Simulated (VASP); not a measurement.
Ti:

```
Ti
1.0
     0.00000    2.05648    2.05648
     2.05648    0.00000    2.05648
     2.05648    2.05648    0.00000
Ti
1
Direct
  0.00000 0.00000 0.00000
```

Base run:

- Program: VASP 6.6.1
- Functional: PBE
- Potentials or basis: VASP PAW PBE potentials, release 64 (Ti_sv)
- Cutoff: 500 eV
- k mesh: 14 × 14 × 14
- Occupations: fermi-dirac, width 0.05 eV
- Spin: no spin polarisation
- Hubbard terms: Ti d U = 1.0 eV

Its results: band gap on the k mesh zero (band 6 reaches 9.22 eV, above the bottom of band 7 at 7.95 eV); pressure 2.2 GPa.

Question: The run is repeated on the same cell with these changes: hubbard terms from Ti d U = 1.0 eV to none. What comes out?

Answer: Band gap on the k mesh zero (band 6 reaches 9.08 eV, above the bottom of band 7 at 7.81 eV); pressure -0.3 GPa.

Caveats: U without spin polarisation on a metal has little footing (some runs); the U is typed as a test and isn't derived for this compound (some runs).

Wall time of the runs: PBE+U single point, 12 s; PBE single point, 13 s. They ran on one MPI rank of Intel Xeon 6975P-C. Launch command: `mpirun -np 1 vasp_std > vasp.out`. The times give a sense of scale, and aren't a controlled comparison. The hosts were shared with other jobs, which can slow a run.
